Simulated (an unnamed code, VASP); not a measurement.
HfS2 in VASP and in the unnamed code

```xyz
3
Lattice="3.6125 0.0000 0.0000 -1.8062 3.1601 0.0000 0.0000 0.0000 30.4303" Properties=species:S:1:pos:R:3 pbc="T T T"
Hf    0.0000    0.0000    9.0000
S     0.0000    2.1023   10.4397
S     1.8062    1.0578    7.5603
```

Change from the starting cell: uniaxial_x strain -1.0%.

Alike in both runs: task single point; functional r2SCAN; k mesh 12 × 12 × 1; no spin polarisation.

```csv
,VASP,unnamed code
version,VASP 6.6.1,unnamed code
potentials or method,"VASP PAW PBE potentials, release 64 (Hf_pv, S)","plane waves, PAW"
plane-wave cutoff (eV),440,500
occupations,"gaussian, width 0.01 eV",fixed
valence electrons in the cell,22,38
```

```csv
,VASP,unnamed code,unnamed code less VASP
gap on the k mesh at the Fermi level (eV),1.61,1.59,-0.022
rms of the force components (eV/Å),0.041,0.000,-0.0404
```

VASP's potentials were made for PBE, not for r2SCAN. Atom by atom the forces differ by 0.041 eV/Å (rms over components). VASP's potentials hold 22 valence electrons a cell and the unnamed code's 38, so a difference there can come from the potentials and not from the codes.

Neither program's run includes spin-orbit coupling.

How long it took:

|  | VASP | unnamed code |
| --- | --- | --- |
| wall time | not given | 25 s |
| run on | 1 core | 2 threads |
| processor | virtual AMD Turin | AMD EPYC 7R13 (Zen 3) |
| launch command | `mpirun -np 1 vasp_std > vasp.out` | `dft run input.yaml --threads 2 --pin off --max-ram 20275MiB --backend cpu --events-out ev --progress --plain --runs-dir out` |

Each run was timed once on a host shared with other jobs, which can slow it. A run may also have computed things that aren't shown. The unnamed code was a development build.
